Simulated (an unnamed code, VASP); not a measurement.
**B: VASP beside the unnamed code**

Contents of INCAR:

```
  PREC = Accurate
  ENCUT = 520
  EDIFF = 1E-6
  ISMEAR = 0
  SIGMA = 0.1
  LREAL = False
  LASPH = True
  NELM = 80
  ALGO = Normal
  ISIF = 2
  LWAVE = False
  LCHARG = False
  GGA = PS
  NBANDS = 14
```

File KPOINTS:

```
Automatic mesh
0
Gamma
  6 6 6
```

Contents of POSCAR:

```
B
1.0
    3.0350957233     -1.9887345898      0.0000000000
    3.0350957233      1.9887345898      0.0000000000
    0.0000000000      0.0000000000      3.7393153893
B
4
Direct
    0.9801726194      0.3291520296      0.2500000000
    0.3291520296      0.9801726194      0.7500000000
    0.0198273806      0.6708479704      0.7500000000
    0.6708479704      0.0198273806      0.2500000000
```

Input for the unnamed code:

```yaml
crystal:
  lattice:
    - [3.0350957233, -1.9887345898, 0.0]
    - [3.0350957233, 1.9887345898, 0.0]
    - [0.0, 0.0, 3.7393153893]
  atoms:
    - { symbol: B, position: [0.9801726194, 0.3291520296, 0.25] }
    - { symbol: B, position: [0.3291520296, 0.9801726194, 0.75] }
    - { symbol: B, position: [0.0198273806, 0.6708479704, 0.75] }
    - { symbol: B, position: [0.6708479704, 0.0198273806, 0.25] }
basis:
  ecutwfc: 420
kpoints:
  mp_grid: { grid: [6, 6, 6] }
hamiltonian:
  xc: pbesol
scf:
  occupations: { method: gaussian, width: 0.1 }
output:
  forces: true
  stress: true
  eigenvalues: true
```

Alike in both runs: task single point; functional PBEsol; k mesh 6 × 6 × 6; occupations gaussian, width 0.1 eV; no spin polarisation.

|  | VASP | unnamed code |
| --- | --- | --- |
| version | VASP 6.6.1 | unnamed code |
| potentials or method | VASP PAW PBE potentials, release 64 (B) | scalar-relativistic, plane waves, PAW |
| plane-wave cutoff (eV) | 520 | 420 |
| valence electrons in the cell | 12 | 12 |

```csv
,VASP,unnamed code,unnamed code less VASP
gap on the k mesh at the Fermi level (eV),none,none,-
pressure (GPa),-48.8,-48.8,+0.01
"traceless stress, the component that is largest in VASP (GPa)",2.54,2.57,+0.032
rms of the force components (eV/Å),0.330,0.328,-0.0019
```

VASP's potentials were made for PBE, not for PBEsol. Atom by atom the forces differ by 0.006 eV/Å (rms over components). A gap of «none» marks a metal or a gap that the smearing closes. Both programs put the cell under strong tension, so it lies far from rest at this level.

Noted on VASP's run: the cell as given lies far from equilibrium.
